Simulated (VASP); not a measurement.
Runs of VASP 6.6.1 on ZrN. The structure is that of space group Fm-3m (No. 225), or close to it. The cells are those of the table. 

| task | cell | cutoff (eV) | gap on the mesh (eV) | pressure (GPa) |
| --- | --- | --- | --- | --- |
| single point | a = 3.165 Å, angles 60.0°, 2 atoms | 600 | none | 15.5 |
| single point | a = 3.241 Å, angles 60.0°, 2 atoms | 600 | none | (a) |
| single point | a = 3.273 Å, angles 60.0°, 2 atoms | 600 | none | -11.8 |
| single point | a = 3.164 Å, angles 60.0°, 2 atoms | 600 | none | (b) |
| electric field gradients | a = 3.214, b = 3.214, c = 3.230 Å, angles 59.8, 59.8, 60.3°, 2 atoms | 520 | none | 0.3 |

Alike in all rows: level PBEsol; potentials or basis VASP PAW PBE potentials, release 64 (Zr_sv, N); no spin polarisation; k mesh 9 × 9 × 9; smearing fermi-dirac 0.01 eV.

**Question.** Fill in the values left out.

**Answer.** (a) -5.1; (b) 15.7.

Caveats: the PAW data sets were made with another functional, which shifts forces and pressure a little; an odd number of electrons without spin polarisation forces a metal; a magnetic or distorted state may lie lower; the cell stands under pressure (at least some runs); the cell stands under tension (at least some runs).

A k mesh can miss the band edges, and the runs leave out spin-orbit coupling on Zr.

A gap of «none» marks levels without a gap at the run's occupations.

Cost: 5 timed runs behind this (inputs of 2 atoms) took 19 to 23 s of wall time each (median 21 s), on one MPI rank of AMD EPYC 7R13 (Zen 3) or Intel Xeon Platinum 8488C (Sapphire Rapids). Launch command: `mpirun -np 1 vasp_std > vasp.out`. The hosts were shared, so the times are rough.
